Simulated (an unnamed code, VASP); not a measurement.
## One calculation of SnO2, two programs

The input INCAR:

```
SYSTEM = SnO2
ALGO = Normal
EDIFF = 1E-6
ENCUT = 520
GGA = PS
ISIF = 2
ISMEAR = 0
LASPH = .True.
LCHARG = .True.
LELF = .True.
LREAL = .False.
LVHAR = .True.
LWAVE = .False.
NBANDS = 35
NELM = 60
PREC = Accurate
SIGMA = 0.01
```

KPOINTS

```
k-points
0
Gamma
  12 12 2
  0 0 0
```

The input POSCAR:

```
SnO2
1.0
    3.2088936286      0.0000000000      0.0000000000
   -1.6044468143      2.7789835148      0.0000000000
    0.0000000000      0.0000000000     10.7181399387
Sn O
2 4
Direct
    0.0000000000      0.0000000000      0.5000000000
    0.0000000000      0.0000000000      0.0000000000
    0.6666666667      0.3333333333      0.4058620000
    0.6666666667      0.3333333333      0.0941380000
    0.3333333333      0.6666666667      0.5941380000
    0.3333333333      0.6666666667      0.9058620000
```

Input for the unnamed code:

```yaml
crystal:
  lattice:
    - [3.2088936285767446, 0.0, 0.0]
    - [-1.6044468142883723, 2.778983514760371, 0.0]
    - [0.0, 0.0, 10.718139938686578]
  atoms:
    - { symbol: Sn, position: [0.0, 0.0, 0.5] }
    - { symbol: Sn, position: [0.0, 0.0, 0.0] }
    - { symbol: O, position: [0.6666666666666666, 0.3333333333333333, 0.405862] }
    - { symbol: O, position: [0.6666666666666666, 0.3333333333333333, 0.094138] }
    - { symbol: O, position: [0.3333333333333333, 0.6666666666666666, 0.594138] }
    - { symbol: O, position: [0.3333333333333333, 0.6666666666666666, 0.905862] }
basis:
  ecutwfc: 462.593566181796
kpoints:
  mp_grid:
    grid: [12, 12, 2]
hamiltonian:
  xc: pbesol
scf:
  occupations:
    method: fixed
output:
  stress: true
```

Alike in both runs: task single point; functional PBEsol; k mesh 12 × 12 × 2; no spin polarisation.

|  | VASP | unnamed code |
| --- | --- | --- |
| version | VASP 6.6.1 | unnamed code |
| potentials or method | VASP PAW PBE potentials, release 64 (Sn_d, O), cutoff 520 eV | plane waves, PAW |
| occupations | gaussian, width 0.01 eV | fixed |
| valence electrons in the cell | 52 | 52 |

```csv
,VASP,unnamed code,unnamed code less VASP
pressure (GPa),-1.3,-1.8,-0.52
"traceless stress, the component that is largest in VASP (GPa)",0.95,1.30,+0.351
```

VASP's potentials were made for PBE, not for PBEsol.
